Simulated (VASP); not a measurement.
# SiC (P6_3mc) in VASP: relaxation of the atoms with revPBE

Aim: the relaxation of the atoms of SiC with revPBE.

Everything below comes from runs of VASP 6.6.1. Logs are shortened: lines on timing, memory, paths and dates and some standing lists are left out, and cuts for length are marked.

**1. The cell of the first run**

Symmetry: P6_3mc, No. 186, hexagonal system. Conventional cell: a = 3.076 Å, b = 3.076 Å, c = 5.048 Å, α = 90.00°, β = 90.00°, γ = 120.00°. Si (site symmetry 3m) has 4 C at 1.87 to 1.94 Å within 2.5 Å. C (site symmetry 3m) has 4 Si at 1.87 to 1.94 Å within 2.5 Å.

**2. Relaxation of the atoms, revPBE**

The input, INCAR:

```
  PREC = Accurate
  ENCUT = 520
  EDIFF = 1E-7
  ISMEAR = 1
  SIGMA = 0.3
  LREAL = False
  LASPH = True
  NELM = 120
  ALGO = Normal
  ISIF = 2
  LWAVE = False
  LCHARG = False
  GGA = RE
  IBRION = 2
  NSW = 80
  EDIFFG = -0.01
  ISYM = -1
  GGA_COMPAT = False
  NELMIN = 4
  KPAR = 1
```

The input, KPOINTS:

```
explicit points
300
Reciprocal
  0.05000000   0.05000000   0.08333333 2
  0.05000000   0.05000000   0.25000000 2
  0.05000000   0.05000000   0.41666667 2
  0.05000000   0.05000000   0.58333333 2
  0.05000000   0.05000000   0.75000000 2
  0.05000000   0.05000000   0.91666667 2
[... 292 lines left out ...]
  0.45000000   0.95000000   0.75000000 2
  0.45000000   0.95000000   0.91666667 2
```

The input, POSCAR:

```
SiC
1.0
    3.0760000000      0.0000000000      0.0000000000
   -1.5380000000      2.6638941400      0.0000000000
    0.0000000000      0.0000000000      5.0480000000
Si C
2 2
Direct
    0.3333333340      0.6666666679      0.0000000000
    0.6666666660      0.3333333321      0.5000000000
    0.3333333340      0.6666666679      0.3850000000
    0.6666666660      0.3333333321      0.8850000000
```

Potentials or basis: VASP PAW PBE potentials, release 64 (Si, C).

Started as:

```sh
$ cat potpaw_PBE.64/Si/POTCAR potpaw_PBE.64/C/POTCAR > POTCAR
$ mpirun -np 4 vasp_std > vasp.out
```

OUTCAR:

```text
PREC = Accurate
   ENCUT = 520
   EDIFF = 1E-7
   ISMEAR = 1
   LREAL = False
   LASPH = True
   NELM = 120
   ISIF = 2
   GGA = RE
   IBRION = 2
   NSW = 80
   EDIFFG = -0.01
   ISYM = -1
   NELMIN = 4

 ion  position               nearest neighbor table
   1  0.333  0.667  0.000-   4 1.87   4 1.87   4 1.87   3 1.94   2 3.09   2 3.09   2 3.09   2 3.09
                             2 3.09   2 3.09
   2  0.667  0.333  0.500-   3 1.87   3 1.87   3 1.87   4 1.94   1 3.09   1 3.09   1 3.09   1 3.09
                             1 3.09   1 3.09
   3  0.333  0.667  0.385-   2 1.87   2 1.87   2 1.87   1 1.94
   4  0.667  0.333  0.885-   1 1.87   1 1.87   1 1.87   2 1.94

IMPORTANT INFORMATION: All symmetrisations will be switched off!
NOSYMM: (Re-)initialisation of all symmetry stuff for point group C_1.

----------------------------------------------------------------------------------------

                                     Primitive cell

  volume of cell :      41.3640

  direct lattice vectors                    reciprocal lattice vectors
     3.076000000  0.000000000  0.000000000     0.325097529  0.187695146  0.000000000
    -1.538000000  2.663894140  0.000000000     0.000000000  0.375390292  0.000000000
     0.000000000  0.000000000  5.048000000     0.000000000  0.000000000  0.198098257

  length of vectors
     3.076000000  3.075999998  5.048000000     0.375390292  0.375390292  0.198098257

  position of ions in fractional coordinates (direct lattice)
     0.333333334  0.666666668  0.000000000
     0.666666666  0.333333332  0.500000000
     0.333333334  0.666666668  0.385000000
     0.666666666  0.333333332  0.885000000

  ion indices of the primitive-cell ions
   primitive index   ion index
                 1           1
                 2           2
                 3           3
                 4           4

----------------------------------------------------------------------------------------

 KPOINTS: explicit points

Read explicit list of k-points.

 Found    300 k-points:

 Following reciprocal coordinates:
            Coordinates               Weight
  0.050000  0.050000  0.083333      0.003333
  0.050000  0.050000  0.250000      0.003333
  0.050000  0.050000  0.416667      0.003333
  0.050000  0.050000  0.583333      0.003333
  0.050000  0.050000  0.750000      0.003333
  0.050000  0.050000  0.916667      0.003333
[... 16 lines left out ...]
  0.050000  0.350000  0.750000      0.003333
  0.050000  0.350000  0.916667      0.003333
 [... further k-points ...]
   k-points           NKPTS =    300   k-points in BZ     NKDIM =    300   number of bands    NBANDS=     12
   number of dos      NEDOS =    301   number of ions     NIONS =      4
   total plane-waves  NPLWV =  23040
   dimension x,y,z NGX =    24 NGY =   24 NGZ =   40
   dimension x,y,z NGXF=    48 NGYF=   48 NGZF=   80
   ions per type =               2   2
   NGX,Y,Z   is equivalent  to a cutoff of  12.97, 12.97, 13.17 a.u.
   NGXF,Y,Z  is equivalent  to a cutoff of  25.94, 25.94, 26.35 a.u.
 SYSTEM =  unknown system
   PREC   = accura    normal or accurate (medium, high low for compatibility)
   ISTART =      0    job   : 0-new  1-cont  2-samecut
   ICHARG =      2    charge: 1-file 2-atom 10-const
   ISPIN  =      1    spin polarized calculation?
   LNONCOLLINEAR =      F non collinear calculations
   LSORBIT =      F    spin-orbit coupling
   LASPH  =      T    aspherical Exc in radial PAW
   ENCUT  =  520.0 eV  38.22 Ry    6.18 a.u.   5.72  5.72  9.39*2*pi/ulx,y,z
   NELM   =    120;   NELMIN=  4; NELMDL= -5     # of ELM steps
   EDIFF  = 0.1E-06   stopping-criterion for ELM
   LREAL  =      F    real-space projection
   EDIFFG = -.1E-01   stopping-criterion for IOM
   NSW    =     80    number of steps for IOM
   IBRION =      2    ionic relax: 0-MD 1-quasi-New 2-CG
   NFREE  =      1    steps in history (QN), initial steepest desc. (CG)
   ISIF   =      2    stress and relaxation
   ISYM   =     -1    0-nonsym 1-usesym 2-fastsym
   POTIM  = 0.5000    time-step for ionic-motion
   TEBEG  =    0.0;   TEEND  =   0.0 temperature during run
   PSTRESS=    0.0 pullay stress
   NELECT =      16.0000    total number of electrons
   NUPDOWN=      -1.0000    fix difference up-down
   EMIN   =  10.00;   EMAX   =-10.00  energy-range for DOS
   EFERMI =   0.00;   METHOD = LEGACY
   ISMEAR =     1;   SIGMA  =   0.30  broadening in eV -4-tet -1-fermi 0-gaus
   EFERMI_NEDOS =   21; number of points for ismear=-14 and -15
   IALGO  =     38    algorithm
   IMIX   =      4    mixing-type and parameters
     AMIX     =   0.40;   BMIX     =  1.00
     AMIX_MAG =   1.60;   BMIX_MAG =  1.00
  volume/ion in A,a.u.               =      10.34        69.78
  Fermi-wavevector in a.u.,A,eV,Ry     =   1.192817  2.254098 19.358549  1.422813
  Thomas-Fermi vector in A             =   2.328847
   LORBIT       =      0    0 simple, 1 ext, 2 COOP (PROOUT), +10 PAW based schemes
   GGA     = RE    functional components
   LHFCALC =     F    Hartree Fock is set to
   AEXX    =    0.0000 exact exchange contribution
   IVDW    =     0    specifies the selected vdW correction
   LEPSILON=     F    determine dielectric tensor
   LRPA    =     F    only Hartree local field effects (RPA)
 conjugate gradient relaxation of ions
 non-spin polarized calculation
 Methfessel and Paxton  Order N= 1 SIGMA  =   0.30
  energy-cutoff  :      520.00
  volume of cell :       41.36
 maximum number of plane-waves:      1123
 NGX is ok and might be reduce to    24

--------------------------------------- Ionic step        1  -------------------------------------------

 number of electron      16.0000000 magnetization

 Free energy of the ion-electron system (eV)
  ---------------------------------------------------
  ext. energy  EPLUGINS =         0.00000000
  ---------------------------------------------------
  free energy    TOTEN  =       -28.83571834 eV

  energy without entropy =      -28.83809759  energy(sigma->0) =      -28.83651142

------------------------ aborting loop because EDIFF is reached ----------------------------------------

  FORCE on cell =-STRESS in cart. coord.  units (eV):
  Direction    XX          YY          ZZ          XY          YZ          ZX
  --------------------------------------------------------------------------------------
  -------------------------------------------------------------------------------------
  Total        1.9306024      1.9302978      0.5865362     -0.0002644     -0.0000002      0.0000001
  in kB       74.7791929     74.7673966     22.7186614     -0.0102427     -0.0000071      0.0000052
  external PRESSURE =      57.4217503 kB  Pullay stress =       0.0000000 kB
[... 61 lines left out ...]
  energy  without entropy=      -28.8618699285  energy(sigma->0) =      -28.86044819

--------------------------------------- Ionic step        3  -------------------------------------------

 number of electron      15.9999999 magnetization

 Free energy of the ion-electron system (eV)
  ---------------------------------------------------
  ext. energy  EPLUGINS =         0.00000000
  ---------------------------------------------------
  free energy    TOTEN  =       -28.87205971 eV

  energy without entropy =      -28.87482208  energy(sigma->0) =      -28.87298050

 E-fermi :   8.3678     XC(G=0): -11.3033

 val. band max:        8.2769142018   @ k =   0.0500   0.9500   0.0833
 cond. band min:      10.8193936499   @ k =   0.3500   0.3500   0.0833
 fundamental gap:      2.5424794481
 Fermi energy:         8.3677850364

 k-point     1 :       0.0500    0.0500    0.0833
  band No.  band energies     occupation
      1      -7.0935      2.00000
      2      -3.7486      2.00000
      3      -0.0301      2.00000
      4       6.3278      2.00000
      5       6.7703      2.00000
      6       7.7256      2.00989
      7       8.0637      2.05294
      8       8.2026      1.79312
      9      13.6570     -0.00000
     10      14.4653      0.00000
     11      15.1665      0.00000
     12      15.3543      0.00000
[... 331 lines left out ...]
 k-point    24 :       0.0500    0.3500    0.9167
  band No.  band energies     occupation
      1      -4.9086      2.00000
      2      -2.2696      2.00000
      3       0.6956      2.00000
      4       2.3836      2.00000
      5       3.1905      2.00000
      6       5.0523      2.00000
      7       6.1446      2.00000
      8       7.0986      2.00000
      9      11.7477     -0.00000
     10      12.7536     -0.00000
     11      15.4985      0.00000
     12      15.7265      0.00000

 [... further k-points ...]

------------------------ aborting loop because EDIFF is reached ----------------------------------------

  FORCE on cell =-STRESS in cart. coord.  units (eV):
  Direction    XX          YY          ZZ          XY          YZ          ZX
  --------------------------------------------------------------------------------------
  -------------------------------------------------------------------------------------
  Total        1.4203940      1.4140603      1.3979427     -0.0054853      0.0000001      0.0000000
  in kB       55.0169844     54.7716546     54.1473645     -0.2124671      0.0000026      0.0000004
  external PRESSURE =      54.6453345 kB  Pullay stress =       0.0000000 kB
[... 19 lines left out ...]
  FREE ENERGIE OF THE ION-ELECTRON SYSTEM (eV)
  ---------------------------------------------------
  free  energy   TOTEN  =       -28.8720597065 eV

  energy  without entropy=      -28.8748220835  energy(sigma->0) =      -28.87298050

 reached required accuracy - stopping structural energy minimisation
```

It took 71 s on 4 MPI ranks of Intel Xeon Platinum 8488C (Sapphire Rapids), shared host; peak memory 0.17 GiB.

What came out:

```yaml
Free_energy: -28.8721 eV
Energy_gained_by_relaxing: 9.1 meV/atom
Ionic_steps: 3
Pressure_after_relaxing: 5.5 GPa
Band_gap_on_the_k_mesh: 2.54 eV (least direct gap 4.11 eV)
```

Forces in eV/Å, atoms in the order of the input:
```
Si   0.002 -0.001  0.002
Si  -0.002  0.001  0.002
C    0.001 -0.001 -0.002
C   -0.001  0.001 -0.002
```

Step by step:
| step | energy change (eV) | largest force (eV/Å) | pressure (GPa) |
| --- | --- | --- | --- |
| 1 | 0.0000 | 0.7479 | 5.74 |
| 2 | -0.0240 | 0.4927 | 5.51 |
| 3 | -0.0363 | 0.0030 | 5.46 |

Final structure:
```
Si C
1.0
     3.07600    0.00000    0.00000
    -1.53800    2.66389    0.00000
     0.00000    0.00000    5.04800
Si C
2 2
Direct
  0.33334 0.66666 0.00462
  0.66666 0.33334 0.50462
  0.33334 0.66666 0.38038
  0.66667 0.33334 0.88038
```

Levels at points of the mesh, in eV from the valence-band top:
| k point | band 5 | band 6 | band 7 | band 8 | band 9 | band 10 | band 11 | band 12 |
| --- | --- | --- | --- | --- | --- | --- | --- | --- |
| (0.05, 0.05, 0.08) | -1.51 | -0.55 | -0.21 | -0.07 | 5.38 | 6.19 | 6.89 | 7.08 |

Caveat: the PAW data sets were made with another functional, which shifts forces and pressure a little; a shifted mesh leaves out Γ, where band edges can lie. A k mesh can miss the band edges.
